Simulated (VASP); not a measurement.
# Mg in VASP: single point with PBE

Aim: the single point of Mg with PBE.

All numbers are computed with VASP 6.6.1; they aren't measurements. Logs are shortened: lines on timing, memory, paths and dates and some standing lists are left out, and cuts for length are marked.

**1. The cell of the first run**

The typed cell holds 1 atom: a = 3.200 Å, b = 3.200 Å, c = 3.200 Å, α = 120.01°, β = 120.01°, γ = 60.00°.

**2. Single point, PBE**

INCAR

```
  ALGO = Fast
  EDIFF = 1E-6
  ENCUT = 520
  GGA = PE
  ISIF = 2
  ISMEAR = 0
  LASPH = True
  LCHARG = False
  LREAL = False
  LWAVE = False
  NBANDS = 7
  NELM = 80
  PREC = Accurate
  SIGMA = 0.1
```

KPOINTS

```
k-points
0
Gamma
  14 14 14
```

POSCAR

```
Mg
1.0
    2.7409020145     -1.5999983495     -0.4109630432
    2.7409020145      1.5999983495     -0.4109630432
   -1.4403160679      0.0000000000      2.8576289247
Mg
1
Direct
    0.3864728768      0.3864728768      0.2738981471
```

Potentials or basis: VASP PAW PBE potentials, release 64 (Mg).

On the command line:

```console
$ cat potpaw_PBE.64/Mg/POTCAR > POTCAR
$ mpirun -np 1 vasp_std > vasp.out
```

OUTCAR:

```text
EDIFF = 1E-6
   ENCUT = 520
   GGA = PE
   ISIF = 2
   ISMEAR = 0
   LASPH = True
   LREAL = False
   NELM = 80
   PREC = Accurate

 ion  position               nearest neighbor table
   1  0.386  0.386  0.274-

  Warning from LATTYP: Got some problem with cell dimensions!
  Tried to take original basis but could not verify dimensions!
  LATTYP: Found a base centered monoclinic cell.
 ALAT       =     5.5417317655
 B/A-ratio  =     0.5774362301
 C/A-ratio  =     0.5774524301
 COS(beta)  =    -0.5772417201

  Lattice vectors:

 A1 = (  -1.3005859466,   1.5999983495,  -2.4466658815)
 A2 = (  -1.3005859466,  -1.5999983495,  -2.4466658815)
 A3 = (  -1.4403160679,   0.0000000000,   2.8576289247)

Analysis of symmetry for initial positions (statically):
=====================================================================
 Subroutine PRICEL returns:
 Original cell was already a primitive cell.

 Routine SETGRP: Setting up the symmetry group for a
 base centered monoclinic supercell.

 Subroutine GETGRP returns: Found  4 space group operations
 (whereof  2 operations were pure point group operations)
 out of a pool of  4 trial point group operations.

The static configuration has the point symmetry C_1h.
 The point group associated with its full space group is C_2h.

Analysis of symmetry for dynamics (positions and initial velocities):
=====================================================================
 Subroutine PRICEL returns:
 Original cell was already a primitive cell.

 Routine SETGRP: Setting up the symmetry group for a
 base centered monoclinic supercell.

 Subroutine GETGRP returns: Found  4 space group operations
 (whereof  2 operations were pure point group operations)
 out of a pool of  4 trial point group operations.

The dynamic configuration has the point symmetry C_1h.
 The point group associated with its full space group is C_2h.

 Subroutine INISYM returns: Found  4 space group operations
 (whereof  2 operations are pure point group operations),
 and found     1 'primitive' translations

----------------------------------------------------------------------------------------

                                     Primitive cell

  volume of cell :      23.1698

  direct lattice vectors                    reciprocal lattice vectors
     2.740902015 -1.599998350 -0.410963043     0.197334686 -0.312500322  0.099461591
     2.740902015  1.599998350 -0.410963043     0.197334686  0.312500322  0.099461591
    -1.440316068  0.000000000  2.857628925     0.056758428  0.000000000  0.378548127

  length of vectors
     3.200223304  3.200223304  3.200086475     0.382740170  0.382740170  0.382779575

  position of ions in fractional coordinates (direct lattice)
     0.386472877  0.386472877  0.273898147

  ion indices of the primitive-cell ions
   primitive index   ion index
                 1           1

----------------------------------------------------------------------------------------

 KPOINTS: k-points

Automatic generation of k-mesh.
 Grid dimensions read from file:
 generate k-points for:   14   14   14

 Generating k-lattice:

  Cartesian coordinates                     Fractional coordinates (reciprocal lattice)
     0.014095335 -0.022321452  0.007104399     0.071428571 -0.000000000  0.000000000
     0.014095335  0.022321452  0.007104399    -0.000000000  0.071428571  0.000000000
     0.004054173  0.000000000  0.027039152     0.000000000  0.000000000  0.071428571

  Length of vectors
     0.027338584  0.027338584  0.027341398

  Shift w.r.t. Gamma in fractional coordinates (k-lattice)
     0.000000000  0.000000000  0.000000000

 Subroutine IBZKPT returns following result:
 ===========================================

 Found    744 irreducible k-points:

 Following reciprocal coordinates:
            Coordinates               Weight
  0.000000  0.000000  0.000000      1.000000
  0.071429 -0.000000  0.000000      4.000000
  0.142857 -0.000000  0.000000      4.000000
  0.214286 -0.000000  0.000000      4.000000
  0.285714 -0.000000  0.000000      4.000000
  0.357143 -0.000000  0.000000      4.000000
[... 16 lines left out ...]
  0.214286  0.142857  0.000000      4.000000
  0.285714  0.142857  0.000000      4.000000
 [... further k-points ...]
   k-points           NKPTS =    744   k-points in BZ     NKDIM =    744   number of bands    NBANDS=      7
   number of dos      NEDOS =    301   number of ions     NIONS =      1
   total plane-waves  NPLWV =  13824
   dimension x,y,z NGX =    24 NGY =   24 NGZ =   24
   dimension x,y,z NGXF=    48 NGYF=   48 NGZF=   48
   ions per type =               1
   NGX,Y,Z   is equivalent  to a cutoff of  12.47, 12.47, 12.47 a.u.
   NGXF,Y,Z  is equivalent  to a cutoff of  24.94, 24.94, 24.94 a.u.
 SYSTEM =  unknown system
   PREC   = accura    normal or accurate (medium, high low for compatibility)
   ISTART =      0    job   : 0-new  1-cont  2-samecut
   ICHARG =      2    charge: 1-file 2-atom 10-const
   ISPIN  =      1    spin polarized calculation?
   LNONCOLLINEAR =      F non collinear calculations
   LSORBIT =      F    spin-orbit coupling
   LASPH  =      T    aspherical Exc in radial PAW
   ENCUT  =  520.0 eV  38.22 Ry    6.18 a.u.   5.95  5.95  5.95*2*pi/ulx,y,z
   NELM   =     80;   NELMIN=  2; NELMDL= -5     # of ELM steps
   EDIFF  = 0.1E-05   stopping-criterion for ELM
   LREAL  =      F    real-space projection
   EDIFFG = 0.1E-04   stopping-criterion for IOM
   NSW    =      0    number of steps for IOM
   IBRION =     -1    ionic relax: 0-MD 1-quasi-New 2-CG
   NFREE  =      0    steps in history (QN), initial steepest desc. (CG)
   ISIF   =      2    stress and relaxation
   ISYM   =      2    0-nonsym 1-usesym 2-fastsym
   POTIM  = 0.5000    time-step for ionic-motion
   TEBEG  =    0.0;   TEEND  =   0.0 temperature during run
   PSTRESS=    0.0 pullay stress
   NELECT =       2.0000    total number of electrons
   NUPDOWN=      -1.0000    fix difference up-down
   EMIN   =  10.00;   EMAX   =-10.00  energy-range for DOS
   EFERMI =   0.00;   METHOD = LEGACY
   ISMEAR =     0;   SIGMA  =   0.10  broadening in eV -4-tet -1-fermi 0-gaus
   EFERMI_NEDOS =   21; number of points for ismear=-14 and -15
   IALGO  =     68    algorithm
   IMIX   =      4    mixing-type and parameters
     AMIX     =   0.40;   BMIX     =  1.00
     AMIX_MAG =   1.60;   BMIX_MAG =  1.00
  volume/ion in A,a.u.               =      23.17       156.36
  Fermi-wavevector in a.u.,A,eV,Ry     =   0.723509  1.367235  7.122185  0.523466
  Thomas-Fermi vector in A             =   1.813744
   LORBIT       =      0    0 simple, 1 ext, 2 COOP (PROOUT), +10 PAW based schemes
   GGA     = PE    functional components
   LHFCALC =     F    Hartree Fock is set to
   AEXX    =    0.0000 exact exchange contribution
   IVDW    =     0    specifies the selected vdW correction
   LEPSILON=     F    determine dielectric tensor
   LRPA    =     F    only Hartree local field effects (RPA)
 non-spin polarized calculation
 RMM-DIIS sequential band-by-band and
 Gauss-broadening in eV      SIGMA  =   0.10
  energy-cutoff  :      520.00
  volume of cell :       23.17
 maximum number of plane-waves:       637
   NGX = 11   NGY = 11   NGZ = 11

 number of electron       2.0000000 magnetization

 Free energy of the ion-electron system (eV)
  ---------------------------------------------------
  ext. energy  EPLUGINS =         0.00000000
  ---------------------------------------------------
  free energy    TOTEN  =        -1.49887146 eV

  energy without entropy =       -1.49767058  energy(sigma->0) =       -1.49827102

 E-fermi :   2.5664     XC(G=0):  -8.4627

 val. band max:        2.5292799076   @ k =   0.1429  -0.0000   0.5000
 cond. band min:       2.6280475598   @ k =  -0.4286   0.1429   0.4286
 fundamental gap:      0.0987676522
 Fermi energy:         2.5663799469

 k-point     1 :       0.0000    0.0000    0.0000
  band No.  band energies     occupation
      1      -4.3070      2.00000
      2      14.8729      0.00000
      3      14.8766      0.00000
      4      14.8797      0.00000
      5      16.7555      0.00000
      6      16.7600      0.00000
      7      16.7632      0.00000

 k-point     2 :       0.0714   -0.0000    0.0000
  band No.  band energies     occupation
      1      -4.1942      2.00000
      2      13.1957      0.00000
      3      14.6112      0.00000
      4      14.6167      0.00000
      5      16.7801      0.00000
      6      17.2091      0.00000
      7      17.2155      0.00000

 k-point     3 :       0.1429   -0.0000    0.0000
  band No.  band energies     occupation
      1      -3.8567      2.00000
      2      10.8547      0.00000
      3      14.1722      0.00000
      4      14.1775      0.00000
      5      16.4614      0.00000
      6      18.2078      0.00000
      7      18.2144      0.00000

 k-point     4 :       0.2143   -0.0000    0.0000
  band No.  band energies     occupation
      1      -3.2968      2.00000
      2       8.5803      0.00000
      3      13.8209      0.00000
      4      13.8259      0.00000
      5      16.1415      0.00000
      6      17.4990      0.00000
      7      17.5016      0.00000

 k-point     5 :       0.2857   -0.0000    0.0000
  band No.  band energies     occupation
      1      -2.5183      2.00000
      2       6.4477      0.00000
      3      13.6194      0.00000
      4      13.6242      0.00000
      5      15.9369      0.00000
      6      16.4190      0.00000
      7      16.4217      0.00000
[... 161 lines left out ...]
 k-point    22 :       0.1429    0.1429    0.0000
  band No.  band energies     occupation
      1      -3.7070      2.00000
      2      12.2905      0.00000
      3      12.5940      0.00000
      4      12.5948      0.00000
      5      15.0295      0.00000
      6      16.1729      0.00000
      7      20.0116      0.00000

 k-point    23 :       0.2143    0.1429    0.0000
  band No.  band energies     occupation
      1      -3.2967      2.00000
      2      10.3179      0.00000
      3      12.0700      0.00000
      4      12.7562      0.00000
      5      14.2840      0.00000
      6      15.6545      0.00000
      7      20.1683      0.00000

 k-point    24 :       0.2857    0.1429    0.0000
  band No.  band energies     occupation
      1      -2.6660      2.00000
      2       8.1640      0.00000
      3      11.7311      0.00000
      4      12.4438      0.00000
      5      13.4278      0.00000
      6      16.5588      0.00000
      7      19.7801      0.00000

 [... further k-points ...]
[... 5 lines left out ...]
  --------------------------------------------------------------------------------------
  -------------------------------------------------------------------------------------
  Total       -0.0178796     -0.0167131     -0.0156606      0.0000000      0.0000000      0.0011868
  in kB       -1.2363651     -1.1557038     -1.0829189      0.0000000      0.0000000      0.0820668
  external PRESSURE =      -1.1583292 kB  Pullay stress =       0.0000000 kB

 VOLUME and BASIS-vectors are now :
 -----------------------------------------------------------------------------
  energy-cutoff  :      520.00
  volume of cell :       23.17
      direct lattice vectors                 reciprocal lattice vectors
     2.740902015 -1.599998350 -0.410963043     0.197334686 -0.312500322  0.099461591
     2.740902015  1.599998350 -0.410963043     0.197334686  0.312500322  0.099461591
    -1.440316068  0.000000000  2.857628925     0.056758428  0.000000000  0.378548127

 POSITION                                       TOTAL-FORCE (eV/Angst)
 -----------------------------------------------------------------------------------
      1.72407      0.00000      0.46505        -0.000000      0.000000      0.000000
 -----------------------------------------------------------------------------------
    total drift:                                0.000000     -0.000000     -0.000000

  FREE ENERGIE OF THE ION-ELECTRON SYSTEM (eV)
  ---------------------------------------------------
  free  energy   TOTEN  =        -1.4988714560 eV

  energy  without entropy=       -1.4976705793  energy(sigma->0) =       -1.49827102
```

It took 38 s on 1 thread of AMD EPYC 9R45 (Zen 5), shared host; peak memory 0.21 GiB.

Results:

* Free energy: -1.4989 eV
* Pressure: -0.1 GPa
* Band gap on the k mesh: zero (band 1 reaches 3.58 eV, above the bottom of band 2 at 1.29 eV)
